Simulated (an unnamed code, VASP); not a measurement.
One calculation of GaN, two programs

```
Ga N
1.0
     0.00000    2.22760    2.22760
     2.22760    0.00000    2.22760
     2.22760    2.22760    0.00000
Ga N
1 1
Direct
  0.00000 0.00000 0.00000
  0.25000 0.25000 0.25000
```

Alike in both runs: functional LDA; k mesh 10 × 10 × 10; occupations gaussian, width 0.02 eV; no spin polarisation.

The unnamed code relaxed the structure, and its values are those at the end. VASP's run is a single point on that final structure, the one shown.

```csv
,VASP,unnamed code
version,VASP 6.6.1,unnamed code
potentials or method,"VASP PAW LDA potentials, release 64 (Ga_d, N), cutoff 520 eV","scalar-relativistic, plane waves, PAW"
valence electrons in the cell,18,18
```

```csv
,VASP,unnamed code,unnamed code less VASP
gap on the k mesh at the Fermi level (eV),1.97,1.96,-0.012
least direct gap on the mesh (eV),1.97,1.96,-0.012
pressure (GPa),1.1,0.0,-1.14
```

LDA's correlation is that of Perdew and Zunger in VASP and of Perdew and Wang (1992) in the unnamed code.

Time and hardware:

- unnamed code: 5.8 s of wall time on 2 threads of an Intel Xeon 6975P-C (Granite Rapids), started by `dft run input.yaml --threads 2 --pin off --max-ram 6144MiB --backend cpu --events-out ev --progress --plain --runs-dir out`.

Each run was timed once on a shared host, so it is rough. The unnamed code's time covers its whole relaxation, of 7 steps. The unnamed code was a development build.
